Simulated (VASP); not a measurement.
# Ga2AsP (P-4m2) in VASP: notebook

Ga2AsP is run at these levels: r2SCAN; tasks: single point.

All numbers are computed with VASP 6.6.1; they aren't measurements. Logs are shortened: lines on timing, memory, paths and dates and some standing lists are left out, and cuts for length are marked.

**1. The cell of the first run**

It takes space group P-4m2 (No. 115, tetragonal). The conventional cell has a = 3.971 Å, b = 3.971 Å, c = 11.214 Å, α = 90.00°, β = 90.00°, γ = 90.00°. P (site symmetry 2mm) has 4 Ga at 2.40 Å within 3.2 Å. Within 3.2 Å of Ga (site symmetry -4m2) lie 4 P at 2.40 Å. Within 3.2 Å of Ga (site symmetry 2mm) lie 2 P at 2.40 Å and 2 As at 2.46 Å. Ga (site symmetry -4m2) has 4 As at 2.46 Å within 3.2 Å. Within 3.2 Å of As (site symmetry 2mm) lie 4 Ga at 2.46 Å.

**2. Single point, r2SCAN (22.10 Å³/atom)**

The input, POSCAR:

```
Ga2AsP
1.0
    3.9710227985      0.0000000000      0.0000000000
    0.0000000000      3.9710227985      0.0000000000
    0.0000000000      0.0000000000     11.2138558031
P Ga As
2 4 2
Direct
    0.5000000000      0.0000000000      0.1207086257
    0.0000000000      0.5000000000      0.8792913743
    0.5000000000      0.5000000000      0.0000000000
    0.0000000000      0.0000000000      0.7587346624
    0.5000000000      0.5000000000      0.5000000000
    0.0000000000      0.0000000000      0.2412653376
    0.5000000000      0.0000000000      0.6292649910
    0.0000000000      0.5000000000      0.3707350090
```

The input, INCAR.step1:

```
  ALGO = Normal
  EDIFF = 1E-4
  ENCUT = 520
  GGA = PE
  ISMEAR = 0
  LASPH = T
  LCHARG = F
  LREAL = F
  LWAVE = T
  NBANDS = 46
  NELM = 100
  PREC = Accurate
  SIGMA = 0.01
```

The input, INCAR.step2:

```
  ALGO = Normal
  EDIFF = 1E-6
  ENCUT = 520
  ISIF = 2
  ISMEAR = 0
  ISTART = 1
  LASPH = T
  LCHARG = F
  LMIXTAU = T
  LREAL = F
  LWAVE = F
  METAGGA = R2SCAN
  NBANDS = 46
  NELM = 100
  PREC = Accurate
  SIGMA = 0.01
```

The input, KPOINTS:

```
k-points
0
Gamma
  6 6 2
```

Potentials or basis: VASP PAW PBE potentials, release 64 (P, Ga_d, As).

Started as:

```sh
> cat potpaw_PBE.64/P/POTCAR potpaw_PBE.64/Ga_d/POTCAR potpaw_PBE.64/As/POTCAR > POTCAR
> cp INCAR.step1 INCAR
> mpirun -np 1 vasp_std > vasp.out
> cp INCAR.step2 INCAR
> mpirun -np 1 vasp_std > vasp.out
```

OUTCAR:

```text
EDIFF = 1E-6
   ENCUT = 520
   ISIF = 2
   ISMEAR = 0
   ISTART = 1
   LASPH = T
   LREAL = F
   METAGGA = R2SCAN
   NELM = 100
   PREC = Accurate

 ion  position               nearest neighbor table
   1  0.500  0.000  0.121-   6 2.40   6 2.40   3 2.40   3 2.40
   2  0.000  0.500  0.879-   4 2.40   4 2.40   3 2.40   3 2.40
   3  0.500  0.500  0.000-   1 2.40   2 2.40   1 2.40   2 2.40
   4  0.000  0.000  0.759-   2 2.40   2 2.40   7 2.46   7 2.46
   5  0.500  0.500  0.500-   7 2.46   8 2.46   7 2.46   8 2.46
   6  0.000  0.000  0.241-   1 2.40   1 2.40   8 2.46   8 2.46
   7  0.500  0.000  0.629-   5 2.46   5 2.46   4 2.46   4 2.46
   8  0.000  0.500  0.371-   5 2.46   5 2.46   6 2.46   6 2.46

  LATTYP: Found a simple tetragonal cell.
 ALAT       =     3.9710227985
 C/A-ratio  =     2.8239212848

  Lattice vectors:

 A1 = (   3.9710227985,   0.0000000000,   0.0000000000)
 A2 = (   0.0000000000,   3.9710227985,   0.0000000000)
 A3 = (   0.0000000000,   0.0000000000,  11.2138558031)

Analysis of symmetry for initial positions (statically):
=====================================================================
 Subroutine PRICEL returns:
 Original cell was already a primitive cell.

 Routine SETGRP: Setting up the symmetry group for a
 simple tetragonal supercell.

 Subroutine GETGRP returns: Found  8 space group operations
 (whereof  8 operations were pure point group operations)
 out of a pool of 16 trial point group operations.

The static configuration has the point symmetry D_2d.

Analysis of symmetry for dynamics (positions and initial velocities):
=====================================================================
 Subroutine PRICEL returns:
 Original cell was already a primitive cell.

 Routine SETGRP: Setting up the symmetry group for a
 simple tetragonal supercell.

 Subroutine GETGRP returns: Found  8 space group operations
 (whereof  8 operations were pure point group operations)
 out of a pool of 16 trial point group operations.

The dynamic configuration has the point symmetry D_2d.

 Subroutine INISYM returns: Found  8 space group operations
 (whereof  8 operations are pure point group operations),
 and found     1 'primitive' translations

----------------------------------------------------------------------------------------

                                     Primitive cell

  volume of cell :     176.8315
[... 101 lines left out ...]
   NFREE  =      0    steps in history (QN), initial steepest desc. (CG)
   ISIF   =      2    stress and relaxation
   ISYM   =      2    0-nonsym 1-usesym 2-fastsym
   POTIM  = 0.5000    time-step for ionic-motion
   TEBEG  =    0.0;   TEEND  =   0.0 temperature during run
   PSTRESS=    0.0 pullay stress
   NELECT =      72.0000    total number of electrons
   NUPDOWN=      -1.0000    fix difference up-down
   EMIN   =  10.00;   EMAX   =-10.00  energy-range for DOS
   EFERMI =   0.00;   METHOD = LEGACY
   ISMEAR =     0;   SIGMA  =   0.01  broadening in eV -4-tet -1-fermi 0-gaus
   EFERMI_NEDOS =   21; number of points for ismear=-14 and -15
   IALGO  =     38    algorithm
   IMIX   =      4    mixing-type and parameters
     AMIX     =   0.40;   BMIX     =  1.00
     AMIX_MAG =   1.60;   BMIX_MAG =  1.00
  volume/ion in A,a.u.               =      22.10       149.16
  Fermi-wavevector in a.u.,A,eV,Ry     =   1.213386  2.292968 20.031944  1.472306
  Thomas-Fermi vector in A             =   2.348840
   LORBIT       =      0    0 simple, 1 ext, 2 COOP (PROOUT), +10 PAW based schemes
   METAGGA = R2SCAN    functional components
   LHFCALC =     F    Hartree Fock is set to
   AEXX    =    0.0000 exact exchange contribution
   IVDW    =     0    specifies the selected vdW correction
   LEPSILON=     F    determine dielectric tensor
   LRPA    =     F    only Hartree local field effects (RPA)
 non-spin polarized calculation
 Gauss-broadening in eV      SIGMA  =   0.01
  energy-cutoff  :      520.00
  volume of cell :      176.83
 maximum number of plane-waves:      4825
 NGX is ok and might be reduce to    30
   NGX = 15   NGY = 15   NGZ = 41

 number of electron      71.9999972 magnetization

 Free energy of the ion-electron system (eV)
  ---------------------------------------------------
  ext. energy  EPLUGINS =         0.00000000
  ---------------------------------------------------
  free energy    TOTEN  =       -96.92110002 eV

  energy without entropy =      -96.92110002  energy(sigma->0) =      -96.92110002

 E-fermi :   3.8257     XC(G=0): -10.2436

 val. band max:        3.7784003364   @ k =   0.0000   0.0000   0.0000
 cond. band min:       5.1081666658   @ k =   0.0000   0.0000   0.0000
 fundamental gap:      1.3297663294
 Fermi energy:         3.8256613633

 k-point     1 :       0.0000    0.0000    0.0000
  band No.  band energies     occupation
      1     -11.4525      2.00000
      2     -11.3938      2.00000
      3     -11.3890      2.00000
      4     -11.3518      2.00000
      5     -11.3518      2.00000
      6     -11.3215      2.00000
[... 969 lines left out ...]
     45      12.3745      0.00000
     46      12.3769      0.00000

------------------------ aborting loop because EDIFF is reached ----------------------------------------

  FORCE on cell =-STRESS in cart. coord.  units (eV):
  Direction    XX          YY          ZZ          XY          YZ          ZX
  --------------------------------------------------------------------------------------
  -------------------------------------------------------------------------------------
  Total       -2.4716528     -2.4716528     -2.3970056      0.0000000      0.0000000     -0.0000000
  in kB      -22.3943424    -22.3943424    -21.7180040      0.0000000      0.0000000     -0.0000000
  external PRESSURE =     -22.1688963 kB  Pullay stress =       0.0000000 kB

 VOLUME and BASIS-vectors are now :
 -----------------------------------------------------------------------------
  energy-cutoff  :      520.00
  volume of cell :      176.83
      direct lattice vectors                 reciprocal lattice vectors
     3.971022798  0.000000000  0.000000000     0.251824291  0.000000000  0.000000000
     0.000000000  3.971022798  0.000000000     0.000000000  0.251824291  0.000000000
     0.000000000  0.000000000 11.213855803     0.000000000  0.000000000  0.089175393

 POSITION                                       TOTAL-FORCE (eV/Angst)
 -----------------------------------------------------------------------------------
      1.98551      0.00000      1.35361        -0.000000      0.000000     -0.005254
      0.00000      1.98551      9.86025        -0.000000      0.000000      0.005254
      1.98551      1.98551      0.00000        -0.000000     -0.000000      0.000000
      0.00000      0.00000      8.50834         0.000000      0.000000     -0.003382
      1.98551      1.98551      5.60693        -0.000000     -0.000000      0.000000
      0.00000      0.00000      2.70551         0.000000      0.000000      0.003382
      1.98551      0.00000      7.05649        -0.000000      0.000000      0.004721
      0.00000      1.98551      4.15737        -0.000000      0.000000     -0.004721
 -----------------------------------------------------------------------------------
    total drift:                                0.000000      0.000000      0.000000

  FREE ENERGIE OF THE ION-ELECTRON SYSTEM (eV)
  ---------------------------------------------------
  free  energy   TOTEN  =       -96.9211000182 eV

  energy  without entropy=      -96.9211000182  energy(sigma->0) =      -96.92110002
```

OUTCAR.step1:

```text
EDIFF = 1E-4
   ENCUT = 520
   GGA = PE
   ISMEAR = 0
[... 1219 lines left out ...]
      1.98551      1.98551      5.60693        -0.000000     -0.000000     -0.000000
      0.00000      0.00000      2.70551        -0.000000     -0.000000     -0.060716
      1.98551      0.00000      7.05649        -0.000000     -0.000000      0.008295
      0.00000      1.98551      4.15737        -0.000000     -0.000000     -0.008295
 -----------------------------------------------------------------------------------
    total drift:                                0.000000      0.000000      0.000000

  FREE ENERGIE OF THE ION-ELECTRON SYSTEM (eV)
  ---------------------------------------------------
  free  energy   TOTEN  =       -34.7063557901 eV

  energy  without entropy=      -34.7063557901  energy(sigma->0) =      -34.70635579
```

It took 10 min on 1 thread of Intel Xeon 8481C, shared host; peak memory 0.37 GiB.

What came out:

| Item | Value |
| --- | --- |
| Free energy | -96.9211 eV |
| Pressure | -2.2 GPa |
| Largest force | 0.005 eV/Å |
| Band gap on the k mesh | 1.33 eV |

Forces in eV/Å, atoms in the order of the input:
```
P    0.000  0.000 -0.005
P    0.000  0.000  0.005
Ga   0.000  0.000  0.000
Ga   0.000  0.000 -0.003
Ga   0.000  0.000  0.000
Ga   0.000  0.000  0.003
As   0.000  0.000  0.005
As   0.000  0.000 -0.005
```

Caveat: the PAW data sets were made with another functional, which shifts forces and pressure a little. A k mesh can miss the band edges.

**3. Single point, r2SCAN (22.75 Å³/atom)**

This run uses another cell than the first one, of 22.75 Å³/atom.

Edit POSCAR of step 2 so:

```diff
@@ -2,5 +2,5 @@
 1.0
-    3.9710227985      0.0000000000      0.0000000000
-    0.0000000000      3.9710227985      0.0000000000
-    0.0000000000      0.0000000000     11.2138558031
+    4.0092080525      0.0000000000      0.0000000000
+    0.0000000000      4.0092080525      0.0000000000
+    0.0000000000      0.0000000000     11.3216879547
 P Ga As
```

The input, INCAR.step1:

```
SYSTEM = Ga2AsP
ALGO = Normal ; EDIFF = 1E-4
ENCUT = 520 ; GGA = PE
ISMEAR = 0 ; LASPH = .TRUE.
LCHARG = .FALSE. ; LREAL = .FALSE.
LWAVE = .TRUE. ; NBANDS = 46
NELM = 80 ; PREC = Accurate
SIGMA = 0.01
```

The input, INCAR.step2:

```
SYSTEM = Ga2AsP
ALGO = Normal ; EDIFF = 1E-7
ENCUT = 520 ; ISIF = 2
ISMEAR = 0 ; ISTART = 1
LASPH = .TRUE. ; LCHARG = .FALSE.
LMIXTAU = .TRUE. ; LREAL = .FALSE.
LWAVE = .FALSE. ; METAGGA = R2SCAN
NBANDS = 46 ; NELM = 80
PREC = Accurate ; SIGMA = 0.01
```

The input, KPOINTS:

```
k-points
0
G
  6 6 2
  0 0 0
```

Potentials or basis: VASP PAW PBE potentials, release 64 (P, Ga_d, As).

Started as:

```sh
> cat potpaw_PBE.64/P/POTCAR potpaw_PBE.64/Ga_d/POTCAR potpaw_PBE.64/As/POTCAR > POTCAR
> cp INCAR.step1 INCAR
> mpirun -np 1 vasp_std > vasp.out
> cp INCAR.step2 INCAR
> mpirun -np 1 vasp_std > vasp.out
```

OUTCAR:

```text
SYSTEM = Ga2AsP
   EDIFF = 1E-7
   ENCUT = 520
   ISIF = 2
   ISMEAR = 0
   ISTART = 1
   LASPH = .TRUE.
   LREAL = .FALSE.
   METAGGA = R2SCAN
   NELM = 80
   PREC = Accurate

 ion  position               nearest neighbor table
   1  0.500  0.000  0.121-   6 2.43   6 2.43   3 2.43   3 2.43
   2  0.000  0.500  0.879-   4 2.43   4 2.43   3 2.43   3 2.43
   3  0.500  0.500  0.000-   1 2.43   2 2.43   1 2.43   2 2.43
   4  0.000  0.000  0.759-   2 2.43   2 2.43   7 2.48   7 2.48
   5  0.500  0.500  0.500-   7 2.48   8 2.48   7 2.48   8 2.48
   6  0.000  0.000  0.241-   1 2.43   1 2.43   8 2.48   8 2.48
[... 1188 lines left out ...]
  Total       -4.6819203     -4.6819203     -4.6053711      0.0000000      0.0000000     -0.0000000
  in kB      -41.2198334    -41.2198334    -40.5458903      0.0000000      0.0000000     -0.0000000
  external PRESSURE =     -40.9951857 kB  Pullay stress =       0.0000000 kB

 VOLUME and BASIS-vectors are now :
 -----------------------------------------------------------------------------
  energy-cutoff  :      520.00
  volume of cell :      181.98
      direct lattice vectors                 reciprocal lattice vectors
     4.009208053  0.000000000  0.000000000     0.249425818  0.000000000  0.000000000
     0.000000000  4.009208053  0.000000000     0.000000000  0.249425818  0.000000000
     0.000000000  0.000000000 11.321687955     0.000000000  0.000000000  0.088326052

 POSITION                                       TOTAL-FORCE (eV/Angst)
 -----------------------------------------------------------------------------------
      2.00460      0.00000      1.36663         0.000000     -0.000000     -0.008305
      0.00000      2.00460      9.95506         0.000000     -0.000000      0.008305
      2.00460      2.00460      0.00000         0.000000      0.000000     -0.000000
      0.00000      0.00000      8.59016         0.000000     -0.000000     -0.009801
      2.00460      2.00460      5.66084        -0.000000      0.000000     -0.000000
      0.00000      0.00000      2.73153         0.000000     -0.000000      0.009801
      2.00460      0.00000      7.12434         0.000000     -0.000000      0.007963
      0.00000      2.00460      4.19735         0.000000     -0.000000     -0.007963
 -----------------------------------------------------------------------------------
    total drift:                                0.000000      0.000000      0.000000

  FREE ENERGIE OF THE ION-ELECTRON SYSTEM (eV)
  ---------------------------------------------------
  free  energy   TOTEN  =       -96.8183499669 eV

  energy  without entropy=      -96.8183499669  energy(sigma->0) =      -96.81834997
```

OUTCAR.step1:

```text
SYSTEM = Ga2AsP
   EDIFF = 1E-4
   ENCUT = 520
   GGA = PE
   ISMEAR = 0
[... 1219 lines left out ...]
      2.00460      2.00460      5.66084        -0.000000      0.000000     -0.000000
      0.00000      0.00000      2.73153        -0.000000      0.000000     -0.049352
      2.00460      0.00000      7.12434        -0.000000      0.000000      0.010521
      0.00000      2.00460      4.19735        -0.000000      0.000000     -0.010521
 -----------------------------------------------------------------------------------
    total drift:                                0.000000      0.000000      0.000000

  FREE ENERGIE OF THE ION-ELECTRON SYSTEM (eV)
  ---------------------------------------------------
  free  energy   TOTEN  =       -34.6911557199 eV

  energy  without entropy=      -34.6911557199  energy(sigma->0) =      -34.69115572
```

OSZICAR.step1:

```text
N       E                     dE             d eps       ncg     rms          rms(c)
DAV:   1     0.643547044535E+03    0.64355E+03   -0.32593E+04  1988   0.223E+03
DAV:   2     0.725434924980E+02   -0.57100E+03   -0.54988E+03  1936   0.606E+02
DAV:   3    -0.287840495095E+02   -0.10133E+03   -0.97048E+02  2162   0.173E+02
DAV:   4    -0.353124297636E+02   -0.65284E+01   -0.64877E+01  2292   0.435E+01
DAV:   5    -0.354899758245E+02   -0.17755E+00   -0.17734E+00  2342   0.727E+00    0.694E+00
DAV:   6    -0.347503665405E+02    0.73961E+00   -0.14573E+00  2578   0.122E+01    0.403E+00
DAV:   7    -0.346892193455E+02    0.61147E-01   -0.72724E-01  2158   0.346E+00    0.141E+00
DAV:   8    -0.346904171356E+02   -0.11978E-02   -0.13394E-01  2410   0.450E+00    0.200E-01
DAV:   9    -0.346901648145E+02    0.25232E-03   -0.17991E-02  2408   0.224E+00    0.101E-01
DAV:  10    -0.346906373799E+02   -0.47257E-03   -0.34740E-03  2350   0.710E-01    0.842E-02
DAV:  11    -0.346909478223E+02   -0.31044E-03   -0.92740E-04  2234   0.221E-01    0.419E-02
DAV:  12    -0.346911267037E+02   -0.17888E-03   -0.14674E-04  1564   0.152E-01    0.129E-02
DAV:  13    -0.346911557199E+02   -0.29016E-04   -0.77438E-05  1328   0.596E-02
   1 F= -.34691156E+02 E0= -.34691156E+02  d E =-.180592E-11
```

Wall time 13 min (1 thread of Intel Xeon 8481C, shared host); peak memory 0.38 GiB.

Results:

| Quantity | Value |
| --- | --- |
| Free energy | -96.8183 eV |
| Pressure | -4.1 GPa |
| Largest force | 0.010 eV/Å |
| Band gap on the k mesh | 1.10 eV |

Forces in eV/Å, atoms in the order of the input:
```
P    0.000  0.000 -0.008
P    0.000  0.000  0.008
Ga   0.000  0.000  0.000
Ga   0.000  0.000 -0.010
Ga   0.000  0.000  0.000
Ga   0.000  0.000  0.010
As   0.000  0.000  0.008
As   0.000  0.000 -0.008
```

Levels at points of the mesh, in eV from the valence-band top:
```csv
k point,band 34,band 35,band 36,band 37,band 38,band 39
"(0.00, 0.00, 0.00)",-0.04,0.00,0.00,1.10,1.83,1.87
"(0.50, 0.00, 0.00)",-1.12,-0.88,-0.87,1.45,1.45,3.10
"(0.50, 0.50, 0.00)",-2.60,-2.59,-2.59,1.91,1.91,2.02
"(0.00, 0.00, 0.50)",-0.80,-0.46,-0.46,1.71,1.87,2.46
"(0.50, 0.00, 0.50)",-1.46,-0.88,-0.87,2.38,2.38,2.56
"(0.50, 0.50, 0.50)",-2.96,-2.85,-2.85,2.83,2.83,3.07
```

Caveat: the cell stands under tension; the PAW data sets were made with another functional, which shifts forces and pressure a little.
